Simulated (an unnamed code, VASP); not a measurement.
K in VASP and in the unnamed code

POSCAR

```
K
1.0
   -4.0912960030      4.0805042389      2.2320942025
    4.0805042389     -4.0912960030      2.2320942025
    4.1154768810      4.1154768810     -2.2518593382
K
2
Direct
    0.9998145695      0.0001854305      0.0000000000
    0.7501854305      0.2498145695      0.5000000000
```

Contents of INCAR.step1:

```
SYSTEM = K
ALGO = Normal
EDIFF = 1E-4
ENCUT = 520
GGA = PE
ISMEAR = -1
LASPH = .TRUE.
LCHARG = .FALSE.
LREAL = .FALSE.
LWAVE = .TRUE.
NBANDS = 16
NELM = 100
PREC = Accurate
SIGMA = 0.1
```

File INCAR.step2:

```
SYSTEM = K
ALGO = Normal
EDIFF = 1E-6
ENCUT = 520
ISIF = 2
ISMEAR = -1
ISTART = 1
LASPH = .TRUE.
LCHARG = .TRUE.
LELF = .TRUE.
LMIXTAU = .TRUE.
LREAL = .FALSE.
LVHAR = .TRUE.
LWAVE = .FALSE.
METAGGA = R2SCAN
NBANDS = 16
NELM = 100
PREC = Accurate
SIGMA = 0.1
```

KPOINTS

```
k-points
0
G
  9 9 6
  0 0 0
```

Input for the unnamed code:

```yaml
crystal:
  lattice:
    - [-4.091296003, 4.0805042389, 2.2320942025]
    - [4.0805042389, -4.091296003, 2.2320942025]
    - [4.115476881, 4.115476881, -2.2518593382]
  atoms:
    - { symbol: K, position: [0.9998145695, 0.0001854305, 0.0] }
    - { symbol: K, position: [0.7501854305, 0.2498145695, 0.5] }
hamiltonian:
  xc: r2scan
  pseudopotentials:
    kind: paw
    paw:
      K: "pseudopotentials/K.paw"
basis:
  ecutwfc: 500
  fft_grid_basis: typed
kpoints:
  mp_grid: { grid: [9, 9, 6], shift: [0, 0, 0] }
magnetization:
  spin_polarized: false
scf:
  occupations: { method: fermi_dirac, width: 0.1 }
  lower_state_search: "off"
output:
  stress: true
```

Alike in both runs: task single point; functional r2SCAN; k mesh 9 × 9 × 6; occupations fermi-dirac, width 0.1 eV; no spin polarisation.

```csv
,VASP,unnamed code
version,VASP 6.6.1,unnamed code
potentials or method,"VASP PAW PBE potentials, release 64 (K_sv), cutoff 520 eV","plane waves (500 eV) with PAW, scalar-relativistic"
valence electrons in the cell,18,18
```

|  | VASP | unnamed code | unnamed code less VASP |
| --- | --- | --- | --- |
| pressure (GPa) | 0.1 | 0.1 | +0.02 |

VASP's potentials were made for PBE, not for r2SCAN.

How long it took:

- unnamed code: 49 s of wall time on 1 thread of an Intel Xeon Platinum 8259CL (Skylake/Cascade Lake), started by `dft run input.yaml --threads 1 --pin off --max-ram 3584MiB --backend cpu --events-out ev --progress --plain --runs-dir out`.

Each run was timed once on a shared host, so it is rough. A run may also have computed things that aren't shown. The unnamed code was a development build.
